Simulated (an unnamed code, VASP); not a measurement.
GaN in VASP and in the unnamed code

```
Ga N
1.0
     3.21838    0.00000    0.00000
    -1.60919    2.78720    0.00000
     0.00000    0.00000    5.24298
Ga N
2 2
Cartesian
  0.0000 1.8581 0.0003
  1.6092 0.9291 2.6218
  0.0000 1.8581 2.3633
  1.6092 0.9291 4.9848
```

Alike in both runs: task single point; functional PBE; k mesh 8 × 8 × 5; no spin polarisation.

|  | VASP | unnamed code |
| --- | --- | --- |
| version | VASP 6.6.1 | unnamed code |
| potentials or method | VASP PAW PBE potentials, release 64 (Ga_d, N) | scalar-relativistic, plane waves, PAW |
| plane-wave cutoff (eV) | 600 | 420 |
| occupations | gaussian, width 0.01 eV | fixed |
| valence electrons in the cell | 36 | 36 |

```csv
,VASP,unnamed code,unnamed code less VASP
gap on the k mesh at the Fermi level (eV),1.58,1.58,-0.004
least direct gap on the mesh (eV),1.58,1.58,-0.004
```

How long it took:

|  | VASP | unnamed code |
| --- | --- | --- |
| wall time | not given | 20 s |
| run on | 1 core | 1 thread |
| processor | Intel Xeon 8259CL | Intel Xeon at 2.3 GHz |
| launch command | `mpirun -np 1 vasp_std > vasp.out` | `dft run input.yaml --threads 1 --pin off --max-ram 4096MiB --backend cpu --events-out ev --progress --plain --runs-dir out` |

Each time is that of a single run on a shared host, so it is rough. A run may also have computed things that aren't shown. The unnamed code was a development build. These times show the scale of the cost.
